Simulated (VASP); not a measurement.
# Si (Fd-3m) in VASP: further runs

Runs on Si. Level: LDA. Tasks: single point, relaxation of cell and atoms.

All numbers are computed with VASP 6.6.1; they aren't measurements. Logs are shortened: lines on timing, memory, paths and dates and some standing lists are left out, and cuts for length are marked.

### 1 The cell of the first run

The structure is cubic, space group Fd-3m (No. 227). The conventional cell has a = 5.402 Å, b = 5.402 Å, c = 5.402 Å, α = 90.00°, β = 90.00°, γ = 90.00°. Si (site symmetry -43m) has 4 Si at 2.34 Å within 3.1 Å.

### 2 Single point, LDA

INCAR reads:

```
PREC     = Accurate       # precision mode
ENCUT    = 500            # plane-wave cutoff, eV
EDIFF    = 1E-6           # SCF threshold, eV
ISMEAR   = -1             # smearing method
SIGMA    = 0.05           # smearing width, eV
LREAL    = False          # projectors in reciprocal space
LASPH    = True           # aspherical terms in the spheres
NELM     = 120            # most SCF steps
ALGO     = Normal         # electronic algorithm
ISIF     = 2              # what is computed and relaxed
LWAVE    = False          # write WAVECAR
LCHARG   = True           # write CHGCAR
GGA      = CA             # functional
LELF     = True           # ELF
LVHAR    = True         
NBANDS   = 11             # bands
GGA_COMPAT= False
```

KPOINTS reads:

```
Automatic mesh
0
Gamma
  8 8 8
```

POSCAR reads:

```
Si
1.0
    0.0000000000      2.7009348190      2.7009348190
    2.7009348190      0.0000000000      2.7009348190
    2.7009348190      2.7009348190      0.0000000000
Si
2
Direct
    1.0000000000      1.0000000000      1.0000000000
    0.2500000000      0.2500000000      0.2500000000
```

Potentials or basis: VASP PAW LDA potentials, release 64 (Si).

Command:

```sh
> cat potpaw_LDA.64/Si/POTCAR > POTCAR
> mpirun -np 1 vasp_std > vasp.out
```

OUTCAR:

```text
PREC = Accurate
   ENCUT = 500
   EDIFF = 1E-6
   ISMEAR = -1
   LREAL = False
   LASPH = True
   NELM = 120
   ISIF = 2
   GGA = CA

 ion  position               nearest neighbor table
   1  0.000  0.000  0.000-   2 2.34   2 2.34   2 2.34   2 2.34
   2  0.250  0.250  0.250-   1 2.34   1 2.34   1 2.34   1 2.34

  LATTYP: Found a face centered cubic cell.
 ALAT       =     5.4018696380

  Lattice vectors:

 A1 = (   0.0000000000,   2.7009348190,   2.7009348190)
 A2 = (   2.7009348190,   0.0000000000,   2.7009348190)
 A3 = (   2.7009348190,   2.7009348190,   0.0000000000)

Analysis of symmetry for initial positions (statically):
=====================================================================
 Subroutine PRICEL returns:
 Original cell was already a primitive cell.

 Routine SETGRP: Setting up the symmetry group for a
 face centered cubic supercell.

 Subroutine GETGRP returns: Found 48 space group operations
 (whereof 24 operations were pure point group operations)
 out of a pool of 48 trial point group operations.

The static configuration has the point symmetry T_d .
 The point group associated with its full space group is O_h .

Analysis of symmetry for dynamics (positions and initial velocities):
=====================================================================
 Subroutine PRICEL returns:
 Original cell was already a primitive cell.

 Routine SETGRP: Setting up the symmetry group for a
 face centered cubic supercell.

 Subroutine GETGRP returns: Found 48 space group operations
 (whereof 24 operations were pure point group operations)
 out of a pool of 48 trial point group operations.

The dynamic configuration has the point symmetry T_d .
 The point group associated with its full space group is O_h .

 Subroutine INISYM returns: Found 48 space group operations
 (whereof 24 operations are pure point group operations),
 and found     1 'primitive' translations

----------------------------------------------------------------------------------------

                                     Primitive cell

  volume of cell :      39.4069

  direct lattice vectors                    reciprocal lattice vectors
     0.000000000  2.700934819  2.700934819    -0.185121091  0.185121091  0.185121091
     2.700934819  0.000000000  2.700934819     0.185121091 -0.185121091  0.185121091
     2.700934819  2.700934819  0.000000000     0.185121091  0.185121091 -0.185121091

  length of vectors
     3.819698652  3.819698652  3.819698652     0.320639135  0.320639135  0.320639135

  position of ions in fractional coordinates (direct lattice)
     0.000000000  0.000000000  0.000000000
     0.250000000  0.250000000  0.250000000

  ion indices of the primitive-cell ions
   primitive index   ion index
                 1           1
                 2           2

----------------------------------------------------------------------------------------

 KPOINTS: Automatic mesh

Automatic generation of k-mesh.
 Grid dimensions read from file:
 generate k-points for:    8    8    8

 Generating k-lattice:

  Cartesian coordinates                     Fractional coordinates (reciprocal lattice)
    -0.023140136  0.023140136  0.023140136     0.125000000  0.000000000  0.000000000
     0.023140136 -0.023140136  0.023140136     0.000000000  0.125000000  0.000000000
     0.023140136  0.023140136 -0.023140136     0.000000000  0.000000000  0.125000000

  Length of vectors
     0.040079892  0.040079892  0.040079892

  Shift w.r.t. Gamma in fractional coordinates (k-lattice)
     0.000000000  0.000000000  0.000000000

 Subroutine IBZKPT returns following result:
 ===========================================

 Found     29 irreducible k-points:

 Following reciprocal coordinates:
            Coordinates               Weight
  0.000000  0.000000  0.000000      1.000000
  0.125000  0.000000  0.000000      8.000000
  0.250000  0.000000  0.000000      8.000000
  0.375000  0.000000  0.000000      8.000000
  0.500000  0.000000  0.000000      4.000000
  0.125000  0.125000  0.000000      6.000000
[... 16 lines left out ...]
  0.500000  0.250000  0.125000     48.000000
 -0.375000  0.250000  0.125000     24.000000
 [... further k-points ...]
   k-points           NKPTS =     29   k-points in BZ     NKDIM =     29   number of bands    NBANDS=     11
   number of dos      NEDOS =    301   number of ions     NIONS =      2
   total plane-waves  NPLWV =  21952
   dimension x,y,z NGX =    28 NGY =   28 NGZ =   28
   dimension x,y,z NGXF=    56 NGYF=   56 NGZF=   56
   ions per type =               2
   NGX,Y,Z   is equivalent  to a cutoff of  12.19, 12.19, 12.19 a.u.
   NGXF,Y,Z  is equivalent  to a cutoff of  24.37, 24.37, 24.37 a.u.
 SYSTEM =  unknown system
   PREC   = accura    normal or accurate (medium, high low for compatibility)
   ISTART =      0    job   : 0-new  1-cont  2-samecut
   ICHARG =      2    charge: 1-file 2-atom 10-const
   ISPIN  =      1    spin polarized calculation?
   LNONCOLLINEAR =      F non collinear calculations
   LSORBIT =      F    spin-orbit coupling
   LASPH  =      T    aspherical Exc in radial PAW
   ENCUT  =  500.0 eV  36.75 Ry    6.06 a.u.   6.96  6.96  6.96*2*pi/ulx,y,z
   NELM   =    120;   NELMIN=  2; NELMDL= -5     # of ELM steps
   EDIFF  = 0.1E-05   stopping-criterion for ELM
   LREAL  =      F    real-space projection
   EDIFFG = 0.1E-04   stopping-criterion for IOM
   NSW    =      0    number of steps for IOM
   IBRION =     -1    ionic relax: 0-MD 1-quasi-New 2-CG
   NFREE  =      0    steps in history (QN), initial steepest desc. (CG)
   ISIF   =      2    stress and relaxation
   ISYM   =      2    0-nonsym 1-usesym 2-fastsym
   POTIM  = 0.5000    time-step for ionic-motion
   TEBEG  =    0.0;   TEEND  =   0.0 temperature during run
   PSTRESS=    0.0 pullay stress
   NELECT =       8.0000    total number of electrons
   NUPDOWN=      -1.0000    fix difference up-down
   EMIN   =  10.00;   EMAX   =-10.00  energy-range for DOS
   EFERMI =   0.00;   METHOD = LEGACY
   ISMEAR =    -1;   SIGMA  =   0.05  broadening in eV -4-tet -1-fermi 0-gaus
   EFERMI_NEDOS =   21; number of points for ismear=-14 and -15
   IALGO  =     38    algorithm
   IMIX   =      4    mixing-type and parameters
     AMIX     =   0.40;   BMIX     =  1.00
     AMIX_MAG =   1.60;   BMIX_MAG =  1.00
  volume/ion in A,a.u.               =      19.70       132.97
  Fermi-wavevector in a.u.,A,eV,Ry     =   0.962160  1.818219 12.595624  0.925752
  Thomas-Fermi vector in A             =   2.091595
   LORBIT       =      0    0 simple, 1 ext, 2 COOP (PROOUT), +10 PAW based schemes
   GGA     = CA    functional components
   LHFCALC =     F    Hartree Fock is set to
   AEXX    =    0.0000 exact exchange contribution
   IVDW    =     0    specifies the selected vdW correction
   LEPSILON=     F    determine dielectric tensor
   LRPA    =     F    only Hartree local field effects (RPA)
 non-spin polarized calculation
  energy-cutoff  :      500.00
  volume of cell :       39.41
 maximum number of plane-waves:      1012
   NGX = 13   NGY = 13   NGZ = 13

 number of electron       8.0000001 magnetization

 Free energy of the ion-electron system (eV)
  ---------------------------------------------------
  ext. energy  EPLUGINS =         0.00000000
  ---------------------------------------------------
  free energy    TOTEN  =       -11.91553986 eV

  energy without entropy =      -11.91545565  energy(sigma->0) =      -11.91549775

 E-fermi :   6.1586     XC(G=0):  -9.6653

 val. band max:        5.9354133992   @ k =   0.0000   0.0000   0.0000
 cond. band min:       6.4247317577   @ k =   0.3750   0.3750   0.0000
 fundamental gap:      0.4893183585
 Fermi energy:         6.1585657369

 k-point     1 :       0.0000    0.0000    0.0000
  band No.  band energies     occupation
      1      -6.1319      2.00000
      2       5.9354      1.97721
      3       5.9354      1.97721
      4       5.9354      1.97721
      5       8.4656      0.00000
      6       8.4656      0.00000
      7       8.4656      0.00000
      8       9.3281      0.00000
      9      13.6706      0.00000
     10      13.6706      0.00000
     11      13.6798      0.00000

 k-point     2 :       0.1250    0.0000    0.0000
  band No.  band energies     occupation
      1      -5.9249      2.00000
      2       4.3181      2.00000
      3       5.6412      1.99994
      4       5.6412      1.99994
      5       8.4034      0.00000
      6       8.8962      0.00000
      7       8.8962      0.00000
      8      10.6592      0.00000
      9      13.1595      0.00000
     10      13.1595      0.00000
     11      14.4939      0.00000

 k-point     3 :       0.2500    0.0000    0.0000
  band No.  band energies     occupation
      1      -5.3203      2.00000
      2       1.9631      2.00000
      3       5.1661      2.00000
      4       5.1661      2.00000
      5       7.9190      0.00000
      6       9.4105      0.00000
      7       9.4105      0.00000
      8      12.8307      0.00000
      9      13.1041      0.00000
     10      13.1041      0.00000
     11      14.7643      0.00000
[... 267 lines left out ...]
 k-point    23 :       0.5000    0.2500    0.1250
  band No.  band energies     occupation
      1      -3.8786      2.00000
      2       0.0472      2.00000
      3       2.5462      2.00000
      4       3.9692      2.00000
      5       8.7421      0.00000
      6       9.4316      0.00000
      7      10.9004      0.00000
      8      11.8500      0.00000
      9      14.9451      0.00000
     10      15.6235      0.00000
     11      17.8706      0.00000

 k-point    24 :      -0.3750    0.2500    0.1250
  band No.  band energies     occupation
      1      -3.2083      2.00000
      2      -0.9218      2.00000
      3       2.4196      2.00000
      4       3.7335      2.00000
      5       8.9557      0.00000
      6       8.9750      0.00000
      7      11.8279      0.00000
      8      13.0040      0.00000
      9      13.3035      0.00000
     10      16.4688      0.00000
     11      17.6298      0.00000

 [... further k-points ...]

------------------------ aborting loop because EDIFF is reached ----------------------------------------

  FORCE on cell =-STRESS in cart. coord.  units (eV):
  Direction    XX          YY          ZZ          XY          YZ          ZX
  --------------------------------------------------------------------------------------
  -------------------------------------------------------------------------------------
  Total        0.0143793      0.0143793      0.0143793     -0.0000000      0.0000000      0.0000000
  in kB        0.5846227      0.5846227      0.5846227     -0.0000000      0.0000000      0.0000000
  external PRESSURE =       0.5846227 kB  Pullay stress =       0.0000000 kB

 VOLUME and BASIS-vectors are now :
 -----------------------------------------------------------------------------
  energy-cutoff  :      500.00
  volume of cell :       39.41
      direct lattice vectors                 reciprocal lattice vectors
     0.000000000  2.700934819  2.700934819    -0.185121091  0.185121091  0.185121091
     2.700934819  0.000000000  2.700934819     0.185121091 -0.185121091  0.185121091
     2.700934819  2.700934819  0.000000000     0.185121091  0.185121091 -0.185121091

 POSITION                                       TOTAL-FORCE (eV/Angst)
 -----------------------------------------------------------------------------------
      0.00000      0.00000      0.00000        -0.000000     -0.000000     -0.000000
      1.35047      1.35047      1.35047         0.000000      0.000000      0.000000
 -----------------------------------------------------------------------------------
    total drift:                                0.000000      0.000000     -0.000000

  FREE ENERGIE OF THE ION-ELECTRON SYSTEM (eV)
  ---------------------------------------------------
  free  energy   TOTEN  =       -11.9155398590 eV

  energy  without entropy=      -11.9154556486  energy(sigma->0) =      -11.91549775
```

It took 13 s on 1 thread of AMD EPYC 7R43 (Zen 3), shared host; peak memory 0.1 GiB.

Results:

| Quantity | Value |
| --- | --- |
| Free energy | -11.9155 eV |
| Pressure | 0.1 GPa |
| Band gap on the k mesh | 0.49 eV (least direct gap 2.53 eV) |

A k mesh can miss the band edges.

### 3 Relaxation of cell and atoms, LDA

This run uses another cell than the first one, of 20.01 Å³/atom.

INCAR reads:

```
SYSTEM = Si
PREC = Accurate ; ENCUT = 500
EDIFF = 1E-7 ; ISMEAR = -1
SIGMA = 0.05 ; LREAL = .FALSE.
LASPH = .TRUE. ; NELM = 120
ALGO = Normal ; ISIF = 3
LWAVE = .FALSE. ; LCHARG = .FALSE.
GGA = CA ; IBRION = 2
NSW = 80 ; EDIFFG = -0.03
GGA_COMPAT = .FALSE. ; NELMIN = 4
```

KPOINTS reads:

```
regular mesh
0
G
  8 8 8
  0 0 0
```

POSCAR reads:

```
Si
1.0
    0.0000000000      2.7150000000      2.7150000000
    2.7150000000      0.0000000000      2.7150000000
    2.7150000000      2.7150000000      0.0000000000
Si
2
Direct
    1.0000000000      1.0000000000      1.0000000000
    0.2500000000      0.2500000000      0.2500000000
```

Potentials or basis: VASP PAW LDA potentials, release 64 (Si).

Command:

```sh
> cat potpaw_LDA.64/Si/POTCAR > POTCAR
> mpirun -np 1 vasp_std > vasp.out
```

Wall time 18 s (1 thread of AMD EPYC 7R43 (Zen 3), shared host); peak memory 0.09 GiB.

Results (log left out):

```
Free energy                           : -11.9156 eV
Relaxed volume                        : 19.72 Å³/atom
Relaxed cell                          : a = 3.820 Å, b = 3.820 Å, c = 3.820 Å, α = 60.00°, β = 60.00°, γ = 60.00°
Space group after relaxing (to 0.1 Å) : Fd-3m (No. 227)
Energy gained by relaxing             : 1.3 meV/atom
Ionic steps                           : 3
Pressure after relaxing               : 0.0 GPa
Band gap on the k mesh                : 0.49 eV (least direct gap 2.53 eV)
```

The path:
| step | energy change (eV) | largest force (eV/Å) | pressure (GPa) | volume (Å³) |
| --- | --- | --- | --- | --- |
| 1 | 0.0000 | 0.0000 | -1.40 | 40.03 |
| 2 | -0.0013 | 0.0000 | 1.04 | 39.02 |
| 3 | -0.0026 | 0.0000 | 0.00 | 39.43 |

Final structure:
```
CELL_PARAMETERS angstrom
0.00000 2.70148 2.70148
2.70148 0.00000 2.70148
2.70148 2.70148 0.00000
ATOMIC_POSITIONS crystal
Si 0.00000 0.00000 0.00000
Si 0.25000 0.25000 0.25000
```

Levels at points of the mesh, in eV from the valence-band top:
| k point | band 2 | band 3 | band 4 | band 5 | band 6 | band 7 |
| --- | --- | --- | --- | --- | --- | --- |
| (0.00, 0.00, 0.00) | 0.00 | 0.00 | 0.00 | 2.53 | 2.53 | 2.53 |
| (0.50, 0.00, 0.00) | -7.06 | -1.21 | -1.21 | 1.48 | 3.28 | 3.28 |
| (0.50, 0.50, 0.00) | -7.86 | -2.89 | -2.89 | 0.57 | 0.57 | 10.11 |
